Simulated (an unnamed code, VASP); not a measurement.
**Two plane-wave programs on GdN**

File INCAR:

```
SYSTEM = GdN
PREC = Accurate
ENCUT = 520
EDIFF = 1E-7
ISMEAR = 0
SIGMA = 0.1
LREAL = .FALSE.
LASPH = .TRUE.
NELM = 150
ALGO = Normal
ISIF = 2
LWAVE = .FALSE.
LCHARG = .FALSE.
ISPIN = 2
MAGMOM = 7 -7 0 0
LORBIT = 11
LMAXMIX = 6
GGA = PE
NBANDS = 35
```

KPOINTS

```
regular mesh
0
G
  6 6 4
  0 0 0
```

The input POSCAR:

```
GdN
1.0
    3.9466857900      0.0000000000      0.0000000000
   -1.9733429000      3.4179301600      0.0000000000
    0.0000000000      0.0000000000      4.7296699000
Gd N
2 2
Direct
    0.6666666700      0.3333333300      0.7500000000
    0.3333333300      0.6666666700      0.2500000000
    0.6666666700      0.3333333300      0.2500000000
    0.3333333300      0.6666666700      0.7500000000
```

Input for the unnamed code:

```yaml
crystal:
  lattice:
    - [3.94668579, 0.0, 0.0]
    - [-1.9733429, 3.41793016, 0.0]
    - [0.0, 0.0, 4.7296699]
  atoms:
    - { symbol: Gd, position: [0.66666667, 0.33333333, 0.75], spin: 7.0 }
    - { symbol: Gd, position: [0.33333333, 0.66666667, 0.25], spin: -7.0 }
    - { symbol: "N", position: [0.66666667, 0.33333333, 0.25] }
    - { symbol: "N", position: [0.33333333, 0.66666667, 0.75] }
basis:
  ecutwfc: 420
kpoints:
  mp_grid: { grid: [6, 6, 4] }
hamiltonian:
  xc: pbe
scf:
  occupations: { method: gaussian, width: 0.1 }
  lower_state_search: "off"
output:
  forces: true
  stress: true
  eigenvalues: true
  populations: true
magnetization:
  spin_polarized: true
```

Change from the starting cell: species swapped into the MgO type (P6_3/mmc, No. 194).

Alike in both runs: task single point; functional PBE; k mesh 6 × 6 × 4; occupations gaussian, width 0.1 eV; collinear spin.

```csv
,VASP,unnamed code
version,VASP 6.6.1,unnamed code
potentials or method,"VASP PAW PBE potentials, release 64 (Gd, N)","scalar-relativistic, plane waves, PAW"
plane-wave cutoff (eV),520,420
valence electrons in the cell,46,46
```

VASP gave:

- gap on the k mesh at the Fermi level (eV): 0.41
- least direct gap on the mesh (eV): 0.53
- pressure (GPa): 20.6
- traceless stress, the component that is largest in VASP (GPa): 6.47
- net moment per atom (μB): 0.00
- size of the moment on the site where the two differ most (μB): 6.75

Q: What did the unnamed code give for the same quantities?

A: gap on the k mesh at the Fermi level (eV): 0.39; least direct gap on the mesh (eV): 0.52; pressure (GPa): 20.3; traceless stress, the component that is largest in VASP (GPa): 6.53; net moment per atom (μB): 0.00; size of the moment on the site where the two differ most (μB): 6.74.

Site moments also hang on the region over which each program counts them.

Spin-orbit coupling is off throughout.

Cost of the runs:

|  | unnamed code | VASP |
| --- | --- | --- |
| wall time | 35 s | not given |
| run on | 1 thread | 1 core |
| processor | AMD EPYC (Zen 3) | Intel Xeon 6975P-C (Granite Rapids) |
| launch command | `dft run input.yaml --threads 1 --pin off --max-ram 2560MiB --backend cpu --events-out ev --progress --plain --runs-dir out` | `mpirun -np 1 vasp_std > vasp.out` |

Each time is that of a single run on a host shared with other jobs, which can slow it. A run may also have computed things that aren't shown. The unnamed code was a development build.
